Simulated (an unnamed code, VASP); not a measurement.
# Mo in VASP and in the unnamed code

```
Mo
1.0
    -1.89874    1.89859    1.31313
     1.89859   -1.89874    1.31313
     3.12621    3.12621   -1.31341
Mo
2
Direct
  0.99996 0.00004 0.00000
  0.75004 0.24996 0.50000
```

Alike in both runs: task single point; functional revPBE; k mesh 15 × 15 × 8; occupations fermi-dirac, width 0.1 eV; no spin polarisation.

|  | VASP | unnamed code |
| --- | --- | --- |
| version | VASP 6.6.1 | unnamed code |
| potentials or method | VASP PAW PBE potentials, release 64 (Mo_sv) | plane waves (420 eV) with PAW, scalar-relativistic |
| plane-wave cutoff (eV) | 520 | 420 |
| valence electrons in the cell | 28 | 28 |

The unnamed code gave:

```
pressure (GPa)                                                : 10.4
traceless stress, the component that is largest in VASP (GPa) : 0.58
```

Question: Estimate VASP's values.

Answer: Pressure (GPa): 11.0; traceless stress, the component that is largest in VASP (GPa): 0.62.

VASP's potentials were made for PBE, not for revPBE. The functional is the same, so the differences come from potentials, cutoffs and numerics.
